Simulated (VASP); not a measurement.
Set up this calculation in VASP 6.6.1, as the native input.

```
Task                   : single point
Functional             : PBE
Potentials or basis    : VASP PAW PBE potentials, release 64 (Hf_pv, N, H)
Cutoff                 : 520 eV
k mesh                 : 4 × 4 × 4
Occupations            : methfessel-paxton, width 0.1 eV
Spin                   : no spin polarisation
Dipole correction      : no
Further INCAR settings : LREAL = Auto; ALGO = Normal; EDIFF = 1e-06; NBANDS = 74
```

The structure of Hf8HN8 (a cell with a defect) lies in POSCAR:

```
Hf8HN8
1.0
    0.0000000000      4.5478633500      4.5478633500
    4.5478633500      0.0000000000      4.5478633500
    4.5478633500      4.5478633500      0.0000000000
Hf N H
8 8 1
Direct
    0.0018968248      0.0009724347      0.0009667177
    0.0019228810      0.0009936534      0.4962015844
    0.0018555967      0.4962565553      0.0009859575
   -0.0012371744      0.5004071857      0.5004439063
    0.4970038293      0.0010427974      0.0010089353
    0.5012967243     -0.0022118079      0.5004939297
    0.5013169536      0.5004347811     -0.0021546382
    0.5013365232      0.5004400583      0.5004919508
    0.2582404988      0.2573194069      0.2573541485
    0.2582232380      0.2573375473      0.7271638890
    0.2582589690      0.7270822022      0.2573862515
    0.2455545416      0.7514501288      0.7515378623
    0.7280051631      0.2572942303      0.2573975755
    0.7523435153      0.2447565844      0.7514947651
    0.7523490124      0.7514903674      0.2447403131
    0.7523528604      0.7514768446      0.7514713475
    0.1256240472      0.1248104783      0.1247893695
```

These files were run (other wordings do the same):

INCAR

```
SYSTEM = Hf8HN8
PREC     = Accurate       ! precision mode
ENCUT    = 520            ! plane-wave cutoff, eV
EDIFF    = 1E-6           ! SCF threshold, eV
ISMEAR   = 1              ! smearing method
SIGMA    = 0.1            ! smearing width, eV
LREAL    = Auto         
LASPH    = .TRUE.         ! aspherical terms in the spheres
NELM     = 100            ! most SCF steps
ALGO     = Normal         ! electronic algorithm
ISIF     = 2              ! what is computed and relaxed
LWAVE    = .FALSE.        ! write WAVECAR
LCHARG   = .FALSE.        ! write CHGCAR
GGA      = PE             ! functional
NBANDS   = 74             ! bands
```

KPOINTS

```
regular mesh
0
G
  4 4 4
  0 0 0
```

Potentials or basis: VASP PAW PBE potentials, release 64 (Hf_pv, N, H).

Run with:

```bash
$ cat potpaw_PBE.64/Hf_pv/POTCAR potpaw_PBE.64/N/POTCAR potpaw_PBE.64/H/POTCAR > POTCAR
$ mpirun -np 1 vasp_std > vasp.out
```

Results of the run:

```json
{
 "Pressure": "2.1 GPa",
 "Largest force": "0.040 eV/Å",
 "Band gap on the k mesh": "zero (an odd number of electrons rules out a gap without spin polarisation)"
}
```

Caveat: spin-orbit coupling is left out, which moves the levels of the heavy elements; an odd number of electrons without spin polarisation forces a metal; a magnetic or distorted state may lie lower.

Wall time 8.7 min on 1 thread of AMD EPYC 9R45 96-Core Processor (Zen 5), on a shared host, peak memory 0.49 GiB.
